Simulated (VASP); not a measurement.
Wanted: the native input for a VASP 6.6.1 run.

| Quantity | Value |
| --- | --- |
| Task | single point |
| Functional | PBE |
| Potentials or basis | VASP PAW PBE potentials, release 64 (Ge_d, As) |
| Cutoff | 500 eV |
| k mesh | 4 × 4 × 4 |
| Occupations | gaussian, width 0.2 eV |
| Spin | no spin polarisation |
| Dipole correction | no |
| Further INCAR settings | ALGO = Normal; EDIFF = 1e-06; NBANDS = 25 |

The structure of GeAs4 lies in POSCAR:

```
GeAs4
1.0
   -4.0030335922      4.0030335922      1.8007251741
    4.0030335922     -4.0030335922      1.8007251741
    4.0030335922      4.0030335922     -1.8007251741
Ge As
1 4
Direct
    0.0000000000      0.0000000000      0.0000000000
    0.2904996157      0.8487541357      0.1392537514
    0.1512458643      0.2904996157      0.4417454800
    0.7095003843      0.1512458643      0.8607462486
    0.8487541357      0.7095003843      0.5582545200
```

One way to write it, as run:

INCAR

```
ALGO     = Normal         # electronic algorithm
EDIFF    = 1E-6           # SCF threshold, eV
ENCUT    = 500            # plane-wave cutoff, eV
GGA      = PE             # functional
GGA_COMPAT= False        
ISIF     = 2              # what is computed and relaxed
ISMEAR   = 0              # smearing method
LASPH    = True           # aspherical terms in the spheres
LCHARG   = False          # write CHGCAR
LREAL    = False          # projectors in reciprocal space
LWAVE    = False          # write WAVECAR
NBANDS   = 25             # bands
NELM     = 120            # most SCF steps
PREC     = Accurate       # precision mode
SIGMA    = 0.2            # smearing width, eV
```

KPOINTS

```
k-points
0
Gamma
  4 4 4
```

Potentials or basis: VASP PAW PBE potentials, release 64 (Ge_d, As).

Launch:

```bash
$ cat potpaw_PBE.64/Ge_d/POTCAR potpaw_PBE.64/As/POTCAR > POTCAR
$ mpirun -np 1 vasp_std > vasp.out
```

Results of the run:

```
Pressure               : 0.4 GPa
Largest force          : 0.029 eV/Å
Band gap on the k mesh : zero (bands 17 and 18 overlap by 2.35 eV)
```

Caveat: the k points lie up to 0.48 Å⁻¹ apart, too coarse for converged energies and pressures of a metal.

It took 60 s on 1 thread of Intel(R) Xeon(R) Processor (Emerald Rapids), on a shared host, peak memory 0.32 GiB.
